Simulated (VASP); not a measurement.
## Cs2CaPtC6N6: single point with PBE

Crystal: Cs2CaPtC6N6.

```xyz
16
Lattice="0.0000 5.2970 5.2970 5.2970 0.0000 5.2970 5.2970 5.2970 0.0000" Properties=species:S:1:pos:R:3 pbc="T T T"
Cs    2.6485    2.6485    2.6485
Cs    7.9455    7.9455    7.9455
Ca    5.2970    5.2970    5.2970
Pt    0.0000    0.0000    0.0000
C     1.9170    5.2970    5.2970
C     5.2970    1.9170    5.2970
C     5.2970    5.2970    1.9170
C     8.6770    5.2970    5.2970
C     5.2970    8.6770    5.2970
C     5.2970    5.2970    8.6770
N     3.0870    5.2970    5.2970
N     5.2970    3.0870    5.2970
N     5.2970    5.2970    3.0870
N     7.5070    5.2970    5.2970
N     5.2970    7.5070    5.2970
N     5.2970    5.2970    7.5070
```

| Property | Result |
| --- | --- |
| Program | VASP 6.6.1 |
| Task | single point |
| Functional | PBE |
| Potentials or basis | VASP PAW PBE potentials, release 64 (Cs_sv, Ca_sv, Pt, C, N) |
| Cutoff | 520 eV |
| k mesh | 4 × 4 × 4 |
| Occupations | gaussian, width 0.1 eV |
| Spin | no spin polarisation |
| Dipole correction | no |
| Further INCAR settings | LREAL = Auto; ALGO = Normal; EDIFF = 1e-06; NBANDS = 60 |

```
Pressure               : 12.6 GPa
Largest force          : 0.572 eV/Å
Band gap on the k mesh : zero (bands 46 and 47 overlap by 0.36 eV)
```

Forces on the atoms (eV/Å):
```
Cs   0.000  0.000  0.000
Cs   0.000  0.000  0.000
Ca   0.000  0.000  0.000
Pt   0.000  0.000  0.000
C    0.306  0.000  0.000
C    0.000  0.306  0.000
C    0.000  0.000  0.306
C   -0.306  0.000  0.000
C    0.000 -0.306  0.000
C    0.000  0.000 -0.306
N    0.572  0.000  0.000
N    0.000  0.572  0.000
N    0.000  0.000  0.572
N   -0.572  0.000  0.000
N    0.000 -0.572  0.000
N    0.000  0.000 -0.572
```

Levels at points of the mesh, in eV from the Fermi level:
```tsv
k point	band 42	band 43	band 44	band 45	band 46	band 47	band 48	band 49
(0.00, 0.00, 0.00)	-6.58	-6.50	-6.50	-6.50	0.12	0.12	0.12	0.20
(0.50, 0.00, 0.00)	-6.47	-6.33	-6.25	-6.25	-0.25	-0.08	-0.08	0.58
(0.50, 0.50, 0.00)	-6.34	-6.16	-6.06	-6.06	0.28	0.42	0.58	0.67
```

Wall time 5.1 min on 1 thread of Intel(R) Xeon(R) Platinum 8259CL CPU @ 2.50GHz (Skylake/Cascade Lake), on a shared host, peak memory 0.48 GiB.

Caveat: the cell stands under pressure; spin-orbit coupling is left out, which moves the levels of the heavy elements.
